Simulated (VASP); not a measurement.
Here is a VASP 6.6.1 calculation.

INCAR

```
SYSTEM = Ga2SeS3
ALGO = Normal
EDIFF = 1E-6
ENCUT = 500
GGA = PE
GGA_COMPAT = .False.
ISIF = 2
ISMEAR = 0
LASPH = .True.
LCHARG = .False.
LREAL = .False.
LWAVE = .False.
NBANDS = 34
NELM = 120
PREC = Accurate
SIGMA = 0.15
```

File KPOINTS:

```
k-points
0
Gamma
  3 3 2
  0 0 0
```

POSCAR

```
Ga2SeS3
1.0
    4.6934080130      0.0000000000      0.0000000000
    0.0000000000      4.6934080130      0.0000000000
    0.0000000000      0.0000000000      5.4284221905
Ga Se S
2 1 3
Direct
    0.0000000000      0.5000000000      0.2257314283
    0.5000000000      0.0000000000      0.7742685717
    0.0000000000      0.0000000000      0.5000000000
    0.5000000000      0.5000000000      0.0000000000
    0.0000000000      0.0000000000      0.0000000000
    0.5000000000      0.5000000000      0.5000000000
```

Potentials or basis: VASP PAW PBE potentials, release 64 (Ga_d, Se, S).

Launch:

```bash
$ cat potpaw_PBE.64/Ga_d/POTCAR potpaw_PBE.64/Se/POTCAR potpaw_PBE.64/S/POTCAR > POTCAR
$ mpirun -np 1 vasp_std > vasp.out
```

Problem. What does it give for the band gap on the k mesh?

Solution. Zero (bands 25 and 26 overlap by 1.76 eV).

Problem. Predict the largest force.

Solution. 0.028 eV/Å.

Forces on the atoms (eV/Å):
```
Ga   0.000  0.000 -0.028
Ga   0.000  0.000  0.028
Se   0.000  0.000  0.000
S    0.000  0.000  0.000
S    0.000  0.000  0.000
S    0.000  0.000  0.000
```

Caveat: the k points lie up to 0.58 Å⁻¹ apart, too coarse for converged energies and pressures of a metal.

Timing: the PBE single point behind this (6 atoms in its input) took 19 s of wall time on one MPI rank of Intel Xeon 8481C. The host was shared, so the time is rough.
